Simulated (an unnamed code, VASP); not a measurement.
**One calculation of Nb, two programs**

```xyz
3
Lattice="4.7691 0.0000 0.0000 -2.3846 4.1302 0.0000 0.0000 0.0000 2.6250" Properties=species:S:1:pos:R:3 pbc="T T T"
Nb    2.3846    4.1302    0.0000
Nb    0.0000    2.7535    1.3125
Nb    2.3846    1.3767    1.3125
```

Alike in both runs: task single point; functional revPBE; k mesh 9 × 9 × 13; occupations fermi-dirac, width 0.1 eV; no spin polarisation.

|  | VASP | unnamed code |
| --- | --- | --- |
| version | VASP 6.6.1 | unnamed code |
| potentials or method | VASP PAW PBE potentials, release 64 (Nb_sv) | plane waves (420 eV) with PAW, scalar-relativistic |
| plane-wave cutoff (eV) | 520 | 420 |
| valence electrons in the cell | 39 | 39 |

The unnamed code gave:

```
pressure (GPa)                                                : 15.5
traceless stress, the component that is largest in VASP (GPa) : 0.40
```

**Question.** Which values does VASP return?

**Answer.** Pressure (GPa): 15.1; traceless stress, the component that is largest in VASP (GPa): 0.48.

VASP's potentials were made for PBE, not for revPBE.

Run times:

- unnamed code: 2.4 s of wall time on 2 threads of an Arm Neoverse V1, started by `dft run input.yaml --threads 2 --pin off --max-ram 5120MiB --backend cpu --events-out ev --progress --plain --runs-dir out`.

Each time is that of a single run on a host shared with other jobs, which can slow it. A time includes anything else that the run computed. The unnamed code was a development build. These times show the scale of the cost.
